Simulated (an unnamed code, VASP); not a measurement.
This is a calculation of TiSi2 for VASP 6.6.1.

File INCAR:

```
SYSTEM = TiSi2
PREC = Accurate
ENCUT = 600
EDIFF = 1E-6
ISMEAR = -1
SIGMA = 0.05
LREAL = .FALSE.
LASPH = .TRUE.
NELM = 100
ALGO = Normal
ISIF = 3
LWAVE = .FALSE.
LCHARG = .FALSE.
GGA = RP
IVDW = 12
IBRION = 2
NSW = 60
EDIFFG = -0.01
```

File KPOINTS:

```
Automatic mesh
0
G
  7 7 7
  0 0 0
```

POSCAR

```
TiSi2
1.0
    0.0000000000      4.1175163063      4.2628978354
    2.3895119538      0.0000000000      4.2628978354
    2.3895119538      4.1175163063      0.0000000000
Ti Si
2 4
Direct
    0.7500000000      0.7500000000      0.7500000000
    0.5000000000      0.5000000000      0.5000000000
    0.4125656100      0.0874343900      0.4125656100
    0.0874343900      0.4125656100      0.0874343900
    0.1625656100      0.8374343900      0.1625656100
    0.8374343900      0.1625656100      0.8374343900
```

Potentials or basis: VASP PAW PBE potentials, release 64 (Ti_sv, Si).

Run with:

```bash
$ cat potpaw_PBE.64/Ti_sv/POTCAR potpaw_PBE.64/Si/POTCAR > POTCAR
$ mpirun -np 1 vasp_std > vasp.out
```

Q: Set up the same calculation for the unnamed code. Potentials there: unnamed-code PAW.

A: As run (the cutoff follows the program's own potentials):

The input input.yaml:

```yaml
crystal:
  lattice:
    - [0.0, 4.1175163063, 4.2628978354]
    - [2.3895119538, 0.0, 4.2628978354]
    - [2.3895119538, 4.1175163063, 0.0]
  atoms:
    - { symbol: Ti, position: [0.75, 0.75, 0.75] }
    - { symbol: Ti, position: [0.5, 0.5, 0.5] }
    - { symbol: Si, position: [0.41256561, 0.08743439, 0.41256561] }
    - { symbol: Si, position: [0.08743439, 0.41256561, 0.08743439] }
    - { symbol: Si, position: [0.16256561, 0.83743439, 0.16256561] }
    - { symbol: Si, position: [0.83743439, 0.16256561, 0.83743439] }
hamiltonian:
  xc: rpbe
  pseudopotentials: { kind: paw }
  dispersion: d3bj
kpoints:
  mp_grid: { grid: [7, 7, 7] }
scf:
  occupations: { method: fermi_dirac, width: 0.05 }
output:
  forces: true
  stress: true
  eigenvalues: true
relax:
  f_tol: 0.01
  max_steps: 40
  cell: { stress_tol: 0.05 }
```

Potentials or basis: unnamed-code PAW.

Command:

```console
$ dft run input.yaml --threads 1 --pin off --max-ram 3584MiB --backend cpu --events-out ev --progress --plain --runs-dir out
```

Both were run:

|  | VASP | unnamed code | unnamed code less VASP |
| --- | --- | --- | --- |
| gap on the k mesh at the Fermi level, each at its own relaxed structure (eV) | none | none | - |
| relaxed volume (Å³/atom) | 11.58 | 11.61 | +0.029 |
| relaxed length of the cell vector where the two differ most in proportion (Å) | 4.419 | 4.423 | +0.0042 |

VASP's potentials were made for PBE, not for RPBE. A gap of «none» marks a metal or a gap that the smearing closes.

Noted on VASP's run: the volume moved by over 15 %. Noted on the unnamed code's run: the volume moved by over 15 %; the plane-wave basis is chosen anew once the cell has moved, so the energies of steps on either side of that aren't comparable.

Time and hardware:

- unnamed code: 47 s of wall time on 1 thread of an Intel Xeon at 2.3 GHz, started by `dft run input.yaml --threads 1 --pin off --max-ram 3584MiB --backend cpu --events-out ev --progress --plain --runs-dir out`.

Each time is that of a single run on a host shared with other jobs, which can slow it. The unnamed code's time covers its whole relaxation, of 8 steps. The unnamed code was a development build.
